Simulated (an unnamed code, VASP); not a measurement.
TiS2 in VASP and in the unnamed code

File INCAR:

```
SYSTEM = TiS2
ALGO = Normal ; DIPOL = 0.5 0.5 0.623
EDIFF = 1E-6 ; ENCUT = 400
GGA = PS ; GGA_COMPAT = .FALSE.
IDIPOL = 3 ; ISIF = 2
ISMEAR = 0 ; IVDW = 12
LASPH = .TRUE. ; LCHARG = .TRUE.
LDIPOL = .TRUE. ; LELF = .TRUE.
LREAL = .FALSE. ; LVACPOTAV = .TRUE.
LVHAR = .TRUE. ; LWAVE = .FALSE.
NBANDS = 19 ; NELM = 120
NELMDL = -8 ; PREC = Accurate
SIGMA = 0.04
```

The input KPOINTS:

```
k-points
0
G
  12 12 1
  0 0 0
```

File POSCAR:

```
TiS2
1.0
    3.2803623925      0.0000000000      0.0000000000
   -1.6401811963      2.8408771656      0.0000000000
    0.0000000000      0.0000000000     24.4200000000
S Ti
2 1
Direct
    0.0000000000      0.0000000000      0.5634435037
    0.6666666667      0.3333333333      0.6819860373
    0.3333333333      0.6666666667      0.6224971095
```

Input for the unnamed code:

```yaml
crystal:
  lattice:
    - [3.2803623925, 0.0, 0.0]
    - [-1.6401811963, 2.8408771656, 0.0]
    - [0.0, 0.0, 24.42]
  atoms:
    - { symbol: S, position: [0.0, 0.0, 0.5634435037] }
    - { symbol: Ti, position: [0.3333333333, 0.6666666667, 0.6224971095] }
    - { symbol: S, position: [0.6666666667, 0.3333333333, 0.6819860373] }
basis:
  ecutwfc: 420
kpoints:
  mp_grid: { grid: [12, 12, 1] }
hamiltonian:
  xc: pbesol
  dispersion: d3bj
  pseudopotentials: { kind: paw, paw: { folder: soft_1 } }
scf:
  occupations: { method: gaussian, width: 0.04 }
  n_extra_bands: 7
  max_iter: 160
output:
  forces: true
  eigenvalues: true
  write_density: true
  write_potential: true
  elf: true
  volumetric_format: npy
efield:
  axis: 3
  dipole_correction: true
```

Alike in both runs: task single point; functional PBEsol; dispersion D3(BJ); k mesh 12 × 12 × 1; occupations gaussian, width 0.04 eV; no spin polarisation.

|  | VASP | unnamed code |
| --- | --- | --- |
| version | VASP 6.6.1 | unnamed code |
| potentials or method | VASP PAW PBE potentials, release 64 (S, Ti_sv), cutoff 400 eV | scalar-relativistic, plane waves, PAW |
| valence electrons in the cell | 24 | 24 |

VASP gave:

* gap on the k mesh at the Fermi level (eV): none
* rms of the force components (eV/Å): 0.040

Q: What did the unnamed code give for the same quantities?

A: gap on the k mesh at the Fermi level (eV): none; rms of the force components (eV/Å): 0.037.

VASP's potentials were made for PBE, not for PBEsol, and the unnamed code warns of the same on its side. A gap of «none» marks a metal or a gap that the smearing closes. The unnamed code's warnings: xc potential rough in thin density.

Time and hardware:

|  | VASP | unnamed code |
| --- | --- | --- |
| wall time | not given | 3.4 s |
| run on | 1 core | 2 threads |
| processor | Intel Xeon Platinum 8375C (Ice Lake) | Intel Xeon 6975P-C (Granite Rapids) |
| launch command | `mpirun -np 1 vasp_std > vasp.out` | `dft run input.yaml --threads 2 --pin off --max-ram 5120MiB --backend cpu --events-out ev --progress --plain --runs-dir out` |

Each time is that of a single run on a shared host, so it is rough. A run may also have computed things that aren't shown. The unnamed code was a development build. These times show the scale of the cost.
